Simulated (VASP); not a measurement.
Crystal: Nb2SiO.

```xyz
4
Lattice="4.2540 0.0000 0.0000 -2.1270 3.6841 0.0000 0.0000 0.0000 4.4283" Properties=species:S:1:pos:R:3 pbc="T T T"
Nb    0.0000    2.4561    2.6072
Nb    2.1270    1.2280    1.8211
Si    0.0000    0.0000    2.2141
O     0.0000    0.0000    0.0000
```

The cell was generated, and may not be a known phase.

* Program: VASP 6.6.1
* Task: relaxation of cell and atoms
* Functional: PBE
* Potentials or basis: VASP PAW PBE potentials, release 64 (Nb_sv, Si, O)
* Cutoff: 600 eV
* k mesh: 4 × 4 × 3
* Occupations: gaussian, width 0.15 eV
* Spin: no spin polarisation

At the start: pressure 12.2 GPa; volume 17.35 Å³/atom.

Problem. How do energy, volume and symmetry change on relaxing?

Solution. Over 15 steps the energy falls by 891.9 meV/atom and the volume is 14.76 Å³/atom (-14.9 %); space group P-3m1 (No. 164, to 0.1 Å) before and after.

The path:
```csv
step,energy change (eV),largest force (eV/Å),pressure (GPa),volume (Å³)
1,0.0000,4.5798,12.23,69.40
2,-1.3108,0.7600,-20.91,82.74
3,-1.5660,2.2845,-14.05,78.57
4,-3.0599,0.7791,-10.43,67.39
5,-3.3136,0.3549,-2.29,61.38
6,-3.3172,0.3853,-3.20,61.84
7,-3.4836,0.7186,2.54,59.28
8,-3.4918,0.8417,4.64,58.53
9,-3.5485,0.0384,-2.06,60.22
10,-3.5550,0.2274,-0.63,59.82
11,-3.5550,0.2399,-0.53,59.80
12,-3.5609,0.1761,-0.17,59.48
13,-3.5665,0.0594,0.75,58.78
14,-3.5662,0.0766,-1.13,59.31
15,-3.5676,0.0054,-0.13,59.03
```

Final structure:
```xyz
4
Lattice="4.2820 0.0000 0.0000 -2.1410 3.7084 0.0000 0.0000 0.0000 3.7173" Properties=species:S:1:pos:R:3 pbc="T T T"
Nb    0.0000    2.4722    2.6825
Nb    2.1410    1.2361    1.0348
Si    0.0000    0.0000    1.8587
O     0.0000    0.0000    0.0000
```

Caveat: the k points lie up to 0.56 Å⁻¹ apart in the final cell; a cell axis changed by over 15 % at a fixed basis, so the end point is rough.

Run time: the PBE cell relaxation behind this (4 atoms in its input) took 4.9 min of wall time on one MPI rank of Intel Xeon 8481C. The command was `mpirun -np 1 vasp_std > vasp.out`. The host was shared, so the time is rough.
